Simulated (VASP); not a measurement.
# Al24H2O37 in VASP: notebook, part 2 of 3

VASP 6.6.1. Earlier steps stand in the parts before.

### Step 3. Single point, PBE+D3(BJ)

Input file INCAR:

```
SYSTEM = Al24H2O37
PREC     = Accurate       ! precision mode
ENCUT    = 520            ! plane-wave cutoff, eV
EDIFF    = 1E-6           ! SCF threshold, eV
ISMEAR   = 0              ! smearing method
SIGMA    = 0.4            ! smearing width, eV
LREAL    = Auto         
LASPH    = .True.         ! aspherical terms in the spheres
NELM     = 120            ! most SCF steps
ALGO     = Normal         ! electronic algorithm
ISIF     = 2              ! what is computed and relaxed
LWAVE    = .False.        ! write WAVECAR
LCHARG   = .False.        ! write CHGCAR
GGA      = PE             ! functional
IVDW     = 12             ! dispersion correction
NBANDS   = 185            ! bands
GGA_COMPAT= .False.      
NELMDL   = -8
```

Input file KPOINTS:

```
regular mesh
0
Gamma
  1 1 1
  0 0 0
```

Input file POSCAR:

```
Al24H2O37
1.0
    9.5180000000      0.0000000000      0.0000000000
   -4.7590000000      8.2428300000      0.0000000000
    0.0000000000      0.0000000000     21.5063460000
Al O H
24 37 2
Direct
    0.0000000000      0.0000000000      0.2169200000
    0.3363641800      0.1643282000      0.3003009500
   -0.0055780200     -0.0027815100      0.3517590900
    0.3333330000      0.1666670000      0.1162450000
    0.1666670000      0.3333330000      0.1941760000
    0.1655569300      0.3373275300      0.3160942000
    0.0000000000      0.5000000000      0.2169200000
    0.3342407100      0.6653076100      0.3057089300
   -0.0024725800      0.5008112400      0.3637615500
    0.3333330000      0.6666670000      0.1162450000
    0.1666670000      0.8333330000      0.1941760000
    0.1657901300      0.8331972300      0.3180454300
    0.5000000000      0.0000000000      0.2169200000
    0.8319626900      0.1679964300      0.3058836100
    0.5005887100      0.0006427500      0.3638421300
    0.8333330000      0.1666670000      0.1162450000
    0.6666670000      0.3333330000      0.1941760000
    0.6635349000      0.3357242900      0.3174169100
    0.5000000000      0.5000000000      0.2169200000
    0.8265431800      0.6634094600      0.3052559900
    0.5160030300      0.5180822800      0.3921098100
    0.8333330000      0.6666670000      0.1162450000
    0.6666670000      0.8333330000      0.1941760000
    0.6617331600      0.8282728200      0.3173400700
    0.1531200000      0.0000000000      0.1552100000
    0.0000000000      0.1531200000      0.1552100000
    0.3468800000      0.3468800000      0.1552100000
    0.4913291600      0.1742258600      0.3579920700
    0.3314218800      0.3284200000      0.3624639000
    0.1812110600      0.0119350700      0.3573999800
    0.0097781700      0.3340678600      0.2579491100
    0.1660743500      0.1765008300      0.2592581600
    0.3202626200      0.4845763500      0.2581912700
    0.1531200000      0.5000000000      0.1552100000
    0.0000000000      0.6531200000      0.1552100000
    0.3468800000      0.8468800000      0.1552100000
    0.4921817700      0.6691193400      0.3569538200
    0.3246759300      0.8209492200      0.3589375000
    0.1777593600      0.5051426200      0.3589379000
    0.0099793300      0.8374920900      0.2599981000
    0.1643775400      0.6768583200      0.2584500600
    0.3218424400      0.9867896800      0.2571089800
    0.6531200000      0.0000000000      0.1552100000
    0.5000000000      0.1531200000      0.1552100000
    0.8468800000      0.3468800000      0.1552100000
    0.9987084100      0.1780485500      0.3587765400
    0.8219248800      0.3202780700      0.3591615200
    0.6799386300      0.0042193300      0.3588081100
    0.5093943100      0.3319612200      0.2566596700
    0.6642150100      0.1761039700      0.2584546300
    0.8226547900      0.4887010900      0.2579775000
    0.6531200000      0.5000000000      0.1552100000
    0.5000000000      0.6531200000      0.1552100000
    0.8468800000      0.8468800000      0.1552100000
    0.9932870600      0.6764324800      0.3592439800
    0.8201497400      0.8165536500      0.3591663800
    0.6733538400      0.5049055600      0.3565993800
    0.5113670200      0.8352984100      0.2580104400
    0.6667223700      0.6801119200      0.2557274100
    0.8284910400      0.9914665200      0.2603537600
    0.4909140800      0.4884330500      0.4717028200
    0.2897918800      0.2552023600      0.3980977700
    0.5792191600      0.4925072900      0.4951589700
```

Potentials or basis: VASP PAW PBE potentials, release 64 (Al, O, H).

Launch:

```
$ cat potpaw_PBE.64/Al/POTCAR potpaw_PBE.64/O/POTCAR potpaw_PBE.64/H/POTCAR > POTCAR
$ mpirun -np 1 vasp_gam > vasp.out
```

OUTCAR:

```text
SYSTEM = Al24H2O37
   PREC = Accurate
   ENCUT = 520
   EDIFF = 1E-6
   ISMEAR = 0
   LREAL = Auto
   LASPH = .True.
   NELM = 120
   ISIF = 2
   GGA = PE
   IVDW = 12
   NELMDL = -8
 IVDW          = 12

 ion  position               nearest neighbor table
   1  0.000  0.000  0.217-  40 1.85  60 1.85  32 1.87  25 1.97  54 1.97  26 1.97  23 2.79   5 2.79
                            11 2.79   3 2.90   2 3.30  20 3.36
   2  0.336  0.164  0.300-  42 1.87  49 1.87  28 1.89  32 1.90  30 1.91  29 2.07  18 2.72  12 2.76
                             6 2.85   3 3.03  15 3.03  13 3.24  19 3.30   1 3.30
   3  0.994  0.997  0.352-  56 1.70  46 1.71  30 1.72  60 2.51  40 2.54  32 2.60  24 2.84  12 2.86
                             1 2.90   6 2.91  14 2.92  20 2.93   2 3.03
   4  0.333  0.167  0.116-  27 1.85  25 1.85  44 1.85   5 3.22  17 3.22  11 3.22
   5  0.167  0.333  0.194-  27 1.85  26 1.85  34 1.85  33 2.00  31 2.03  32 2.04   6 2.62  19 2.79
                             1 2.79   7 2.79   4 3.22  16 3.22  10 3.22
   6  0.166  0.337  0.316-  39 1.80  46 1.80  33 1.90  29 1.90  31 1.93  32 1.96   5 2.62   8 2.71
                            14 2.76   2 2.85   3 2.91   9 2.92  21 3.32
   7  0.000  0.500  0.217-  31 1.85  41 1.86  51 1.86  34 1.97  45 1.97  35 1.97  17 2.79  11 2.79
                             5 2.79   9 3.16  14 3.34   8 3.35  20 3.36
[... 521 lines left out ...]
    159       4.0293      0.00000
    160       4.4095      0.00000
 [bands above 160 left out]

------------------------ aborting loop because EDIFF is reached ----------------------------------------

 Edisp (eV)   -9.88104

 E8    (eV) :    -3.8616

  FORCE on cell =-STRESS in cart. coord.  units (eV):
  Direction    XX          YY          ZZ          XY          YZ          ZX
  --------------------------------------------------------------------------------------
  -------------------------------------------------------------------------------------
  Total      21.91771    23.53060   -33.90745     0.55773    -0.06623     0.04153
  in kB      20.81216    22.34369   -32.19712     0.52960    -0.06289     0.03943
  external pressure =        3.65 kB  Pullay stress =        0.00 kB

 VOLUME and BASIS-vectors are now :
 -----------------------------------------------------------------------------
  energy-cutoff  :      520.00
  volume of cell :     1687.29
      direct lattice vectors                 reciprocal lattice vectors
     9.518000000  0.000000000  0.000000000     0.105064089  0.060658779  0.000000000
    -4.759000000  8.242830000  0.000000000     0.000000000  0.121317557  0.000000000
     0.000000000  0.000000000 21.506346000     0.000000000  0.000000000  0.046497903

 POSITION                                       TOTAL-FORCE (eV/Angst)
 -----------------------------------------------------------------------------------
      0.00000      0.00000      4.66516        -0.058756      0.017369     -2.698054
      2.41948      1.35453      6.45838         0.000692      0.010086      0.030780
      4.71915      8.21990      7.56505        -0.004348     -0.002123      0.045940
      2.37950      1.37381      2.50001         0.040261      0.031772      6.024857
      0.00000      2.74761      4.17602        -0.066733      0.165793     -0.594467
     -0.02957      2.78053      6.79803         0.025290      0.005236      0.029593
[... 55 lines left out ...]
      1.54373      2.10359      8.56163        -0.003004     -0.067854      0.083922
      3.16917      4.05965     10.64906         0.077131      0.000810      0.085570
 -----------------------------------------------------------------------------------
    total drift:                               -0.017970      0.003512     -0.042578

  FREE ENERGIE OF THE ION-ELECTRON SYSTEM (eV)
  ---------------------------------------------------
  free  energy   TOTEN  =      -449.2186956457 eV

  energy  without entropy=     -448.8069661145  energy(sigma->0) =     -449.01283088
```

OSZICAR:

```text
N       E                     dE             d eps       ncg     rms          rms(c)
DAV:   1     0.300303890117E+04    0.30030E+04   -0.15206E+05   386   0.141E+03
DAV:   2    -0.739109968444E+02   -0.30769E+04   -0.29569E+04   483   0.346E+02
DAV:   3    -0.501936732846E+03   -0.42803E+03   -0.42588E+03   428   0.138E+02
[... 26 lines left out ...]
DAV:  30    -0.439337642118E+03   -0.11442E-04   -0.26159E-07   252   0.139E-03    0.454E-04
DAV:  31    -0.439337650229E+03   -0.81107E-05   -0.28692E-07   243   0.993E-04    0.456E-04
DAV:  32    -0.439337652076E+03   -0.18469E-05   -0.42658E-08   276   0.613E-04    0.412E-04
DAV:  33    -0.439337653525E+03   -0.14491E-05   -0.35414E-08   242   0.514E-04    0.312E-04
DAV:  34    -0.439337654054E+03   -0.52904E-06    0.42899E-09   252   0.426E-04
   1 F= -.44921870E+03 E0= -.44901283E+03  d E =-.411730E+00
```

Wall time 18 min (1 thread of Oxide Virtual Turin-like, shared host); peak memory 1.4 GiB.

Results:

- Free energy: -449.2187 eV
- Largest force: 6.101 eV/Å
- Band gap on the k mesh: 0.64 eV
- Dispersion energy per atom: -0.157 eV

Forces on the atoms (eV/Å):
```
Al  -0.059  0.017 -2.698
Al   0.001  0.010  0.031
Al  -0.004 -0.002  0.046
Al   0.040  0.032  6.025
Al  -0.067  0.166 -0.594
Al   0.025  0.005  0.030
Al  -0.086  0.051 -2.107
Al  -0.016 -0.005  0.019
Al   0.005 -0.008  0.060
Al   0.010  0.001  6.101
Al   0.117 -0.096 -0.440
Al  -0.005  0.008  0.023
Al   0.138 -0.044 -2.248
Al  -0.004  0.003  0.025
Al  -0.004  0.011  0.058
Al  -0.016  0.030  6.067
Al   0.018 -0.014 -0.384
Al   0.013 -0.022  0.014
Al  -0.054  0.139 -1.635
Al   0.015  0.011  0.020
Al  -0.034 -0.029  0.040
Al  -0.044 -0.028  6.077
Al   0.026 -0.210 -0.391
Al   0.006  0.031  0.016
O    1.726  0.444 -1.031
O   -1.231  1.297 -1.034
O   -0.536 -1.869 -1.193
O   -0.014  0.020 -0.017
O    0.008  0.071 -0.073
O    0.017  0.008 -0.018
O    0.009 -0.007 -0.004
O    0.007  0.010 -0.005
O   -0.008  0.011 -0.005
O    1.774  0.477 -1.177
O   -1.321  1.406 -1.087
O   -0.491 -1.821 -1.219
O   -0.001 -0.012 -0.018
O   -0.003 -0.030 -0.020
O    0.023  0.011 -0.018
O    0.006 -0.017 -0.001
O    0.008  0.014 -0.006
O   -0.013 -0.006 -0.004
O    1.886  0.464 -1.072
O   -1.314  1.264 -1.235
O   -0.484 -1.814 -1.191
O   -0.011  0.017 -0.014
O   -0.021 -0.020 -0.021
O    0.029 -0.008 -0.022
O    0.012 -0.001  0.001
O    0.005  0.017  0.004
O   -0.021  0.005  0.002
O    1.830  0.480 -1.268
O   -1.427  1.288 -1.284
O   -0.435 -1.658 -1.164
O   -0.025  0.017 -0.022
O   -0.010 -0.030 -0.018
O   -0.012  0.008 -0.018
O    0.013 -0.025  0.003
O    0.008  0.012  0.005
O   -0.014 -0.010 -0.004
O   -0.062  0.000 -0.078
H   -0.003 -0.068  0.084
H    0.077  0.001  0.086
```

Levels at points of the mesh, in eV from the valence-band top:
```
           k point  band 144  band 145  band 146  band 147  band 148  band 149  band 150  band 151  band 152  band 153
(0.00, 0.00, 0.00)     -0.36     -0.29     -0.26      0.00      0.00      0.64      1.06      1.07      1.08      4.16
```

Caveat: the k points lie up to 0.76 Å⁻¹ apart; so wide a smearing shifts energies and pressures; there is no dipole correction, which matters where the two faces differ; semilocal functionals underestimate gaps, and a narrow one can read as zero.

### Step 4. Single point, PBE+D3(BJ)

Input file INCAR:

```
SYSTEM = Al24H2O37
ALGO     = Normal         ! electronic algorithm
EDIFF    = 1E-6           ! SCF threshold, eV
ENCUT    = 520            ! plane-wave cutoff, eV
GGA      = PE             ! functional
GGA_COMPAT= .FALSE.      
ISIF     = 2              ! what is computed and relaxed
ISMEAR   = 0              ! smearing method
IVDW     = 12             ! dispersion correction
LASPH    = .TRUE.         ! aspherical terms in the spheres
LCHARG   = .FALSE.        ! write CHGCAR
LREAL    = Auto         
LWAVE    = .FALSE.        ! write WAVECAR
NBANDS   = 185            ! bands
NELM     = 120            ! most SCF steps
NELMDL   = -8           
PREC     = Accurate       ! precision mode
SIGMA    = 0.03           ! smearing width, eV
```

Input file KPOINTS:

```
k-points
0
G
  1 1 1
  0 0 0
```

Input file POSCAR:

```
Al24H2O37
1.0
    9.5180000000      0.0000000000      0.0000000000
   -4.7590000000      8.2428300000      0.0000000000
    0.0000000000      0.0000000000     21.5063460000
Al O H
24 37 2
Direct
    0.0000000000      0.0000000000      0.2169200198
    0.3350214079      0.1686704688      0.3046065101
   -0.0002108667     -0.0002376611      0.3591555720
    0.3333329900      0.1666670306      0.1162449911
    0.1666670100      0.3333329694      0.1941759888
    0.1692044654      0.3344143941      0.3168190449
    0.0000000000      0.5000000000      0.2169200198
    0.3347061449      0.6653114282      0.3044805473
   -0.0000233849      0.4993881956      0.3582463985
    0.3333329900      0.6666670306      0.1162449911
    0.1666670100      0.8333329694      0.1941759888
    0.1666737731      0.8332088615      0.3176923221
    0.5000000000      0.0000000000      0.2169200198
    0.8331349616      0.1666704275      0.3057502655
    0.5005844583      0.0002374185      0.3592879516
    0.8333329900      0.1666670306      0.1162449911
    0.6666670100      0.3333329694      0.1941759888
    0.6651200821      0.3344345328      0.3173795772
    0.5000000000      0.5000000000      0.2169200198
    0.8306990003      0.6656713774      0.3052533424
    0.5001316130      0.4999673656      0.3766418991
    0.8333329900      0.6666670306      0.1162449911
    0.6666670100      0.8333329694      0.1941759888
    0.6662877559      0.8314622526      0.3167698037
    0.1531199832      0.0000000000      0.1552100017
    0.0000000005      0.1531199843      0.1552100017
    0.3468800163      0.3468800157      0.1552100017
    0.4947098274      0.1754623109      0.3589934803
    0.3277165360      0.3214935890      0.3572091698
    0.1810064988      0.0057919428      0.3586992881
    0.0106721240      0.3361242437      0.2592305546
    0.1646089670      0.1759132482      0.2581469674
    0.3209091853      0.4878347606      0.2568586035
    0.1531199832      0.5000000000      0.1552100017
    0.0000000005      0.6531199843      0.1552100017
    0.3468800163      0.8468800157      0.1552100017
    0.4952404876      0.6730529442      0.3571249621
    0.3252736285      0.8187361622      0.3589156429
    0.1817280256      0.5045552316      0.3602989555
    0.0114200285      0.8353863904      0.2585129059
    0.1645149416      0.6749487737      0.2589068361
    0.3240322422      0.9881911916      0.2585173232
    0.6531199832      0.0000000000      0.1552100017
    0.5000000005      0.1531199843      0.1552100017
    0.8468800163      0.3468800157      0.1552100017
    0.9969941418      0.1767697502      0.3591545026
    0.8234096651      0.3193992840      0.3588737017
    0.6804642150      0.0035319180      0.3588766311
    0.5123997917      0.3334860721      0.2568314487
    0.6646705983      0.1750476475      0.2586976421
    0.8243144616      0.4890462378      0.2586464944
    0.6531199832      0.5000000000      0.1552100017
    0.5000000005      0.6531199843      0.1552100017
    0.8468800163      0.8468800157      0.1552100017
    0.9943742348      0.6748676122      0.3586918019
    0.8240158282      0.8190604440      0.3589887376
    0.6774111327      0.5049611602      0.3586898490
    0.5112530060      0.8353891807      0.2581317161
    0.6667937004      0.6787815592      0.2568079208
    0.8252273551      0.9899957903      0.2587413966
    0.4249768800      0.5021031612      0.4619920557
    0.3219312309      0.3992337583      0.4606431516
    0.3947804620      0.5848866227      0.4524727260
```

Launch:

```
$ cat potpaw_PBE.64/Al/POTCAR potpaw_PBE.64/O/POTCAR potpaw_PBE.64/H/POTCAR > POTCAR
$ mpirun -np 1 vasp_gam > vasp.out
```

Run time: 20 min. Hardware: 1 thread of Oxide Virtual Turin-like, shared host; peak memory 1.4 GiB.

The run converged. Its results:

```
Free energy                : -448.6117 eV
Largest force              : 6.586 eV/Å
Dispersion energy per atom : -0.157 eV
```

Forces on the atoms (eV/Å):
```
Al   0.007 -0.053 -2.423
Al  -0.003  0.005  0.014
Al  -0.003 -0.004  0.036
Al   0.021  0.031  6.577
Al   0.055  0.097 -0.574
Al   0.002 -0.005  0.010
Al  -0.027  0.005 -2.441
Al   0.007  0.001  0.017
Al  -0.003  0.005  0.040
Al   0.024 -0.031  6.578
Al  -0.031  0.022 -0.512
Al   0.004 -0.001  0.011
Al   0.003  0.050 -2.426
Al   0.001 -0.002  0.014
Al   0.000 -0.001  0.033
Al  -0.005 -0.010  6.586
Al  -0.113 -0.043 -0.479
Al  -0.005  0.005  0.013
Al   0.020  0.001 -1.872
Al  -0.003 -0.003  0.018
Al   0.009  0.004  0.072
Al  -0.044  0.006  6.580
Al   0.081 -0.083 -0.557
Al  -0.001 -0.003  0.014
O    1.908  0.478 -1.221
O   -1.401  1.428 -1.210
O   -0.519 -1.949 -1.328
O   -0.016  0.023 -0.016
O   -0.004 -0.023 -0.022
O    0.028  0.003 -0.016
O    0.002  0.000  0.005
O    0.000  0.000  0.001
O   -0.004  0.000  0.002
O    1.820  0.497 -1.275
O   -1.343  1.403 -1.182
O   -0.551 -1.905 -1.208
O   -0.015  0.016 -0.023
O   -0.014 -0.028 -0.015
O    0.028  0.001 -0.011
O    0.004 -0.002  0.002
O    0.000  0.002  0.003
O   -0.003  0.000  0.001
O    1.923  0.508 -1.235
O   -1.359  1.328 -1.302
O   -0.516 -1.892 -1.190
O   -0.015  0.029 -0.020
O   -0.012 -0.022 -0.019
O    0.030 -0.001 -0.015
O    0.001 -0.001  0.000
O    0.000  0.004  0.003
O   -0.004 -0.002  0.002
O    1.966  0.533 -1.337
O   -1.443  1.418 -1.335
O   -0.476 -1.836 -1.298
O   -0.013  0.018 -0.017
O   -0.012 -0.019 -0.017
O    0.020  0.003 -0.018
O    0.003  0.003 -0.003
O   -0.001  0.004 -0.001
O    0.000  0.000  0.003
O    0.053  0.002 -0.034
H   -0.018 -0.100  0.023
H   -0.045  0.090 -0.003
```

Levels at points of the mesh, in eV from the Fermi level:
```csv
k point,band 144,band 145,band 146,band 147,band 148,band 149,band 150,band 151,band 152,band 153
"(0.00, 0.00, 0.00)",-0.54,-0.53,-0.51,-0.17,-0.17,0.28,0.70,0.72,0.72,3.58
```

Caveat: the k points lie up to 0.76 Å⁻¹ apart; there is no dipole correction, which matters where the two faces differ.

(Continued in part 3 of 3.)
